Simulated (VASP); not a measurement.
# Nb2SiO3 in VASP: notebook, part 2 of 2

VASP 6.6.1. The steps go on from the part before.

### 3 Single point, PBE

This run uses another cell than the first one, of 12.00 Å³/atom.

The input, INCAR:

```
SYSTEM = Nb2SiO3
ALGO = Normal ; EDIFF = 1E-6
ENCUT = 600 ; GGA = PE
GGA_COMPAT = .False. ; ISIF = 2
ISMEAR = 0 ; LASPH = .True.
LCHARG = .False. ; LREAL = .False.
LWAVE = .False. ; NBANDS = 33
NELM = 120 ; PREC = Accurate
SIGMA = 0.15
```

The input, KPOINTS:

```
k-points
0
Gamma
  3 3 4
  0 0 0
```

The input, POSCAR:

```
Nb2SiO3
1.0
    2.6031365417     -4.4777327831      0.0074370726
    2.6031365417      4.4777327831      0.0074370726
   -0.0112134701      0.0000000000      3.0881554292
Nb Si O
2 1 3
Direct
    0.6696748070      0.3303251930      0.0000000000
    0.3303251930      0.6696748070      0.0000000000
    0.0000000000      0.0000000000      0.0000000000
    0.0000000000      0.5000000000      0.5000000000
    0.5000000000      0.0000000000      0.5000000000
    0.5000000000      0.5000000000      0.5000000000
```

Potentials or basis: VASP PAW PBE potentials, release 64 (Nb_sv, Si, O).

Launch:

```sh
> cat potpaw_PBE.64/Nb_sv/POTCAR potpaw_PBE.64/Si/POTCAR potpaw_PBE.64/O/POTCAR > POTCAR
> mpirun -np 1 vasp_std > vasp.out
```

OUTCAR:

```text
SYSTEM = Nb2SiO3
   EDIFF = 1E-6
   ENCUT = 600
   GGA = PE
   ISIF = 2
   ISMEAR = 0
   LASPH = .True.
   LREAL = .False.
   NELM = 120
   PREC = Accurate

 ion  position               nearest neighbor table
   1  0.670  0.330  0.000-   4 2.14   5 2.14   4 2.14   5 2.14   6 2.17   6 2.17   3 2.96   2 2.97
                             2 2.97   3 3.01   3 3.01   2 3.04
   2  0.330  0.670  0.000-   5 2.14   4 2.14   4 2.14   5 2.14   6 2.17   6 2.17   3 2.96   1 2.97
                             1 2.97   3 3.01   3 3.01   1 3.04
   3  0.000  0.000  0.000-   1 2.96   2 2.96   1 3.01   2 3.01   1 3.01   2 3.01
   4  0.000  0.500  0.500-   2 2.14   1 2.14   1 2.14   2 2.14
   5  0.500  0.000  0.500-   1 2.14   2 2.14   1 2.14   2 2.14
   6  0.500  0.500  0.500-   1 2.17   2 2.17   1 2.17   2 2.17

  LATTYP: Found a base centered monoclinic cell.
 ALAT       =     5.2062943308
 B/A-ratio  =     1.7201227970
 C/A-ratio  =     0.5931619674
 COS(beta)  =    -0.0007741481

  Lattice vectors:

 A1 = (   2.6031365417,  -4.4777327831,   0.0074370726)
 A2 = (   2.6031365417,   4.4777327831,   0.0074370726)
 A3 = (  -0.0112134701,   0.0000000000,   3.0881554292)

Analysis of symmetry for initial positions (statically):
=====================================================================
 Subroutine PRICEL returns:
 Original cell was already a primitive cell.

 Routine SETGRP: Setting up the symmetry group for a
 base centered monoclinic supercell.

 Subroutine GETGRP returns: Found  4 space group operations
 (whereof  4 operations were pure point group operations)
 out of a pool of  4 trial point group operations.

The static configuration has the point symmetry C_2h.

Analysis of symmetry for dynamics (positions and initial velocities):
=====================================================================
 Subroutine PRICEL returns:
 Original cell was already a primitive cell.

 Routine SETGRP: Setting up the symmetry group for a
 base centered monoclinic supercell.

 Subroutine GETGRP returns: Found  4 space group operations
 (whereof  4 operations were pure point group operations)
 out of a pool of  4 trial point group operations.

The dynamic configuration has the point symmetry C_2h.

 Subroutine INISYM returns: Found  4 space group operations
 (whereof  4 operations are pure point group operations),
 and found     1 'primitive' translations

----------------------------------------------------------------------------------------

                                     Primitive cell

  volume of cell :      71.9928

  direct lattice vectors                    reciprocal lattice vectors
     2.603136542 -4.477732783  0.007437073     0.192073987 -0.111663653  0.000697444
     2.603136542  4.477732783  0.007437073     0.192073987  0.111663653  0.000697444
    -0.011213470  0.000000000  3.088155429    -0.000925127  0.000000000  0.323814539

  length of vectors
     5.179427192  5.179427192  3.088175788     0.222174873  0.222174873  0.323815860

  position of ions in fractional coordinates (direct lattice)
     0.669674807  0.330325193  0.000000000
     0.330325193  0.669674807  0.000000000
     0.000000000  0.000000000  0.000000000
     0.000000000  0.500000000  0.500000000
[... 46 lines left out ...]
 -0.333333  0.000000  0.250000      4.000000
  0.333333  0.333333  0.250000      2.000000
 -0.333333  0.333333  0.250000      4.000000
 -0.333333 -0.333333  0.250000      2.000000
 -0.000000 -0.000000  0.500000      1.000000
  0.333333  0.000000  0.500000      4.000000
  0.333333  0.333333  0.500000      2.000000
 -0.333333  0.333333  0.500000      2.000000
   k-points           NKPTS =     14   k-points in BZ     NKDIM =     14   number of bands    NBANDS=     33
   number of dos      NEDOS =    301   number of ions     NIONS =      6
   total plane-waves  NPLWV =  49392
   dimension x,y,z NGX =    42 NGY =   42 NGZ =   28
   dimension x,y,z NGXF=    84 NGYF=   84 NGZF=   56
   ions per type =               2   1   3
   NGX,Y,Z   is equivalent  to a cutoff of  13.48, 13.48, 15.07 a.u.
   NGXF,Y,Z  is equivalent  to a cutoff of  26.96, 26.96, 30.15 a.u.
 SYSTEM =  Nb2SiO3
   PREC   = accura    normal or accurate (medium, high low for compatibility)
   ISTART =      0    job   : 0-new  1-cont  2-samecut
   ICHARG =      2    charge: 1-file 2-atom 10-const
   ISPIN  =      1    spin polarized calculation?
   LNONCOLLINEAR =      F non collinear calculations
   LSORBIT =      F    spin-orbit coupling
   LASPH  =      T    aspherical Exc in radial PAW
   ENCUT  =  600.0 eV  44.10 Ry    6.64 a.u.  10.34 10.34  6.17*2*pi/ulx,y,z
   NELM   =    120;   NELMIN=  2; NELMDL= -5     # of ELM steps
   EDIFF  = 0.1E-05   stopping-criterion for ELM
   LREAL  =      F    real-space projection
   EDIFFG = 0.1E-04   stopping-criterion for IOM
   NSW    =      0    number of steps for IOM
   IBRION =     -1    ionic relax: 0-MD 1-quasi-New 2-CG
   NFREE  =      0    steps in history (QN), initial steepest desc. (CG)
   ISIF   =      2    stress and relaxation
   ISYM   =      2    0-nonsym 1-usesym 2-fastsym
   POTIM  = 0.5000    time-step for ionic-motion
   TEBEG  =    0.0;   TEEND  =   0.0 temperature during run
   PSTRESS=    0.0 pullay stress
   NELECT =      48.0000    total number of electrons
   NUPDOWN=      -1.0000    fix difference up-down
   EMIN   =  10.00;   EMAX   =-10.00  energy-range for DOS
   EFERMI =   0.00;   METHOD = LEGACY
   ISMEAR =     0;   SIGMA  =   0.15  broadening in eV -4-tet -1-fermi 0-gaus
   EFERMI_NEDOS =   21; number of points for ismear=-14 and -15
   IALGO  =     38    algorithm
   IMIX   =      4    mixing-type and parameters
     AMIX     =   0.40;   BMIX     =  1.00
     AMIX_MAG =   1.60;   BMIX_MAG =  1.00
  volume/ion in A,a.u.               =      12.00        80.97
  Fermi-wavevector in a.u.,A,eV,Ry     =   1.430185  2.702658 27.829766  2.045430
  Thomas-Fermi vector in A             =   2.550058
   LORBIT       =      0    0 simple, 1 ext, 2 COOP (PROOUT), +10 PAW based schemes
   GGA     = PE    functional components
   LHFCALC =     F    Hartree Fock is set to
   AEXX    =    0.0000 exact exchange contribution
   IVDW    =     0    specifies the selected vdW correction
   LEPSILON=     F    determine dielectric tensor
   LRPA    =     F    only Hartree local field effects (RPA)
 non-spin polarized calculation
 Gauss-broadening in eV      SIGMA  =   0.15
  energy-cutoff  :      600.00
  volume of cell :       71.99
 maximum number of plane-waves:      2436
 NGX is ok and might be reduce to    42
   NGX = 21   NGY = 21   NGZ = 13

 number of electron      47.9999999 magnetization

 Free energy of the ion-electron system (eV)
  ---------------------------------------------------
  ext. energy  EPLUGINS =         0.00000000
  ---------------------------------------------------
  free energy    TOTEN  =       -49.14234353 eV

  energy without entropy =      -49.12138308  energy(sigma->0) =      -49.13186330

 E-fermi :  10.1085     XC(G=0): -12.0210

 val. band max:       10.0121032205   @ k =  -0.3333   0.3333   0.0000
 cond. band min:      10.1188714273   @ k =   0.3333   0.3333   0.2500
 fundamental gap:      0.1067682068
 Fermi energy:        10.1085377775

 k-point     1 :       0.0000    0.0000    0.0000
  band No.  band energies     occupation
      1     -46.7395      2.00000
      2     -46.6385      2.00000
      3     -23.0700      2.00000
      4     -23.0248      2.00000
      5     -22.6829      2.00000
      6     -22.5343      2.00000
[... 493 lines left out ...]
     32      14.1237      0.00000
     33      14.1536      0.00000

------------------------ aborting loop because EDIFF is reached ----------------------------------------

  FORCE on cell =-STRESS in cart. coord.  units (eV):
  Direction    XX          YY          ZZ          XY          YZ          ZX
  --------------------------------------------------------------------------------------
  -------------------------------------------------------------------------------------
  Total       -0.0461841     -0.0179105     -0.3110839      0.0000000      0.0000000      0.0188835
  in kB       -1.0278127     -0.3985926     -6.9230795      0.0000000      0.0000000      0.4202463
  external PRESSURE =      -2.7831616 kB  Pullay stress =       0.0000000 kB

 VOLUME and BASIS-vectors are now :
 -----------------------------------------------------------------------------
  energy-cutoff  :      600.00
  volume of cell :       71.99
      direct lattice vectors                 reciprocal lattice vectors
     2.603136542 -4.477732783  0.007437073     0.192073987 -0.111663653  0.000697444
     2.603136542  4.477732783  0.007437073     0.192073987  0.111663653  0.000697444
    -0.011213470  0.000000000  3.088155429    -0.000925127  0.000000000  0.323814539

 POSITION                                       TOTAL-FORCE (eV/Angst)
 -----------------------------------------------------------------------------------
      2.60314     -1.51952      0.00744        -0.000000     -0.045872      0.000000
      2.60314      1.51952      0.00744         0.000000      0.045872      0.000000
      0.00000      0.00000      0.00000         0.000000      0.000000     -0.000000
      1.29596      2.23887      1.54780         0.000000      0.000000     -0.000000
      1.29596     -2.23887      1.54780         0.000000      0.000000     -0.000000
      2.59753      0.00000      1.55151         0.000000      0.000000     -0.000000
 -----------------------------------------------------------------------------------
    total drift:                                0.000000      0.000000     -0.000000

  FREE ENERGIE OF THE ION-ELECTRON SYSTEM (eV)
  ---------------------------------------------------
  free  energy   TOTEN  =       -49.1423435266 eV

  energy  without entropy=      -49.1213830810  energy(sigma->0) =      -49.13186330
```

Wall time 90 s (1 thread of Intel Xeon 8259CL, shared host); peak memory 0.23 GiB.

What came out:

```yaml
Free_energy: -49.1423 eV
Pressure: -0.3 GPa
Largest_force: 0.046 eV/Å
Band_gap_on_the_k_mesh: zero (bands 24 and 25 overlap by 0.07 eV)
```

Forces on the atoms (eV/Å):
```
Nb   0.000 -0.046  0.000
Nb   0.000  0.046  0.000
Si   0.000  0.000  0.000
O    0.000  0.000  0.000
O    0.000  0.000  0.000
O    0.000  0.000  0.000
```

Caveat: the k points lie up to 0.51 Å⁻¹ apart.

### 4 Relaxation of cell and atoms, PBE

This run uses another cell than the first one, of 12.44 Å³/atom.

The input, INCAR:

```
SYSTEM = Nb2SiO3
  PREC = Accurate
  ENCUT = 600
  EDIFF = 1E-7
  ISMEAR = 0
  SIGMA = 0.15
  LREAL = .False.
  LASPH = .True.
  NELM = 120
  ALGO = Normal
  ISIF = 3
  LWAVE = .False.
  LCHARG = .False.
  GGA = PE
  IBRION = 2
  NSW = 36
  EDIFFG = -0.08
  GGA_COMPAT = .False.
  NELMIN = 4
```

The input, KPOINTS:

```
Automatic mesh
0
Gamma
  3 3 3
  0 0 0
```

The input, POSCAR:

```
Nb2SiO3
1.0
    4.8106491900      0.0000000000      0.0000000000
   -2.4053245900      4.1661444000      0.0000000000
    0.0000000000      0.0000000000      3.7241225300
Nb Si O
2 1 3
Direct
    0.6666666700      0.3333333300      0.0000000000
    0.3333333300      0.6666666700      0.0000000000
    0.0000000000      0.0000000000      0.0000000000
    0.0000000000      0.5000000000      0.5000000000
    0.5000000000      0.5000000000      0.5000000000
    0.5000000000      0.0000000000      0.5000000000
```

Launch:

```sh
> cat potpaw_PBE.64/Nb_sv/POTCAR potpaw_PBE.64/Si/POTCAR potpaw_PBE.64/O/POTCAR > POTCAR
> mpirun -np 1 vasp_std > vasp.out
```

It took 3.1 min on 1 thread of Intel Xeon 8259CL, shared host; peak memory 0.23 GiB.

It converged, with:

```yaml
Free_energy: -48.9554 eV
Relaxed_volume: 11.99 Å³/atom
Relaxed_cell: a = 5.183 Å, b = 5.183 Å, c = 3.092 Å, α = 90.00°, β = 90.00°, γ = 120.00°
Space_group_after_relaxing_to_0.1_Å: P6/mmm (No. 191)
Energy_gained_by_relaxing: 486.8 meV/atom
Ionic_steps: 6
Pressure_after_relaxing: 0.0 GPa
```

Stress tensor (GPa, compression positive):
```
-0.21  0.00  0.00
 0.00 -0.21  0.00
 0.00  0.00  0.33
```

The path:
| step | energy change (eV) | largest force (eV/Å) | pressure (GPa) | volume (Å³) |
| --- | --- | --- | --- | --- |
| 1 | 0.0000 | 0.0000 | -9.28 | 74.64 |
| 2 | -2.2167 | 0.0000 | 29.94 | 64.99 |
| 3 | -2.7548 | 0.0000 | 11.51 | 68.05 |
| 4 | -2.8287 | 0.0000 | -8.52 | 75.29 |
| 5 | -2.9142 | 0.0000 | -1.02 | 72.10 |
| 6 | -2.9210 | 0.0000 | -0.03 | 71.95 |

Final structure:
```
Nb Si O
1.0
     5.18335    0.00000    0.00000
    -2.59168    4.48891    0.00000
     0.00000    0.00000    3.09229
Nb Si O
2 1 3
Cartesian
  2.5917 1.4963 3.0923
  0.0000 2.9926 0.0000
  -2.5917 4.4889 3.0923
  -1.2958 2.2445 1.5461
  1.2958 2.2445 1.5461
  0.0000 4.4889 1.5461
```

Levels at points of the mesh, in eV from the Fermi level:
```csv
k point,band 20,band 21,band 22,band 23,band 24,band 25,band 26,band 27,band 28
"(0.00, 0.00, 0.00)",-4.51,-3.37,-2.55,-0.48,-0.48,0.26,0.26,0.51,0.51
```

Caveat: the k points lie up to 0.68 Å⁻¹ apart in the final cell; a cell axis changed by over 15 % at a fixed basis, so the end point is rough.

### 5 The runs side by side

| task | cell | k mesh | gap on the mesh (eV) | pressure (GPa) | largest force (eV/Å) |
| --- | --- | --- | --- | --- | --- |
| single point | a = 3.802, b = 3.802, c = 8.755 Å, angles 90.0, 90.0, 120.0°, 6 atoms, atomic positions A | 4 × 4 × 2 | none | -0.1 | 0.01 |
| single point | a = 5.179, b = 5.179, c = 3.088 Å, angles 90.0, 90.0, 119.7°, 6 atoms, atomic positions B | 3 × 3 × 4 | none | -0.3 | 0.05 |
| relaxation of cell and atoms | relaxed from a = 4.811, b = 4.811, c = 3.724 Å, angles 90.0, 90.0, 120.0°, 6 atoms, atomic positions C | 3 × 3 × 3 | - | 0.0 | - |

Alike in all rows: level PBE; potentials or basis VASP PAW PBE potentials, release 64 (Nb_sv, Si, O); no spin polarisation; cutoff (eV) 600; smearing gaussian 0.15 eV.

Caveats: all runs use coarse meshes; a cell axis changed by over 15 % at a fixed basis, so the end point is rough (at least some runs).

Total energies depend on the potentials used, so only differences within one code and one set of settings carry meaning.
